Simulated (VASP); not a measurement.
Write the native input for VASP 6.6.1 that does the following.

* Task: single point
* Functional: PBE
* Potentials or basis: VASP PAW PBE potentials, release 64 (Cm, Se)
* Cutoff: 520 eV
* k mesh: 8 × 8 × 4
* Occupations: gaussian, width 0.05 eV
* Spin: collinear spin
* Starting moments: [7.42, -0.42, -0.42] μB
* Hubbard terms: Cm f U = 4.0 eV
* Dipole correction: no
* Further INCAR settings: ALGO = Normal; EDIFF = 1e-06; NBANDS = 26

The structure of CmSe2 lies in POSCAR:

```
CmSe2
1.0
    4.3096492397      0.0000000000      0.0000000000
   -2.1548246199      3.7322657230      0.0000000000
    0.0000000000      0.0000000000      6.3425027005
Cm Se
1 2
Direct
    0.0000000000      0.0000000000      0.0000000000
    0.3333333333      0.6666666667      0.2356244279
    0.6666666667      0.3333333333      0.7643755721
```

One way to write it, as run:

INCAR

```
SYSTEM = CmSe2
ALGO = Normal ; EDIFF = 1E-6
ENCUT = 520 ; GGA = PE
ISIF = 2 ; ISMEAR = 0
ISPIN = 2 ; LASPH = .True.
LCHARG = .False. ; LDAU = .True.
LDAUJ = 0 0 ; LDAUL = 3 -1
LDAUPRINT = 1 ; LDAUTYPE = 2
LDAUU = 4 0 ; LMAXMIX = 6
LORBIT = 11 ; LREAL = .False.
LWAVE = .False. ; MAGMOM = 7.42 -0.42 -0.42
NBANDS = 26 ; NELM = 150
PREC = Accurate ; SIGMA = 0.05
```

KPOINTS

```
k-points
0
Gamma
  8 8 4
  0 0 0
```

Potentials or basis: VASP PAW PBE potentials, release 64 (Cm, Se).

Run with:

```console
$ cat potpaw_PBE.64/Cm/POTCAR potpaw_PBE.64/Se/POTCAR > POTCAR
$ mpirun -np 1 vasp_std > vasp.out
```

It gave:

```
Pressure                                              : -0.2 GPa
Largest force                                         : 0.013 eV/Å
Net moment                                            : 6.06 μB per cell
Site moments                                          : Cm +6.82; Se -0.32 μB
Valence electrons inside the program's atomic spheres : Cm 16.10; Se 3.83
```

Caveat: the magnetic or orbital state may not be the lowest; this functional lacks dispersion, which binds layers or chains, so the pressure and a relaxed spacing across them are unreliable.

Run time: 2.7 min on 1 thread of Intel(R) Xeon(R) 6975P-C (Granite Rapids) (shared host), peak memory 0.37 GiB.
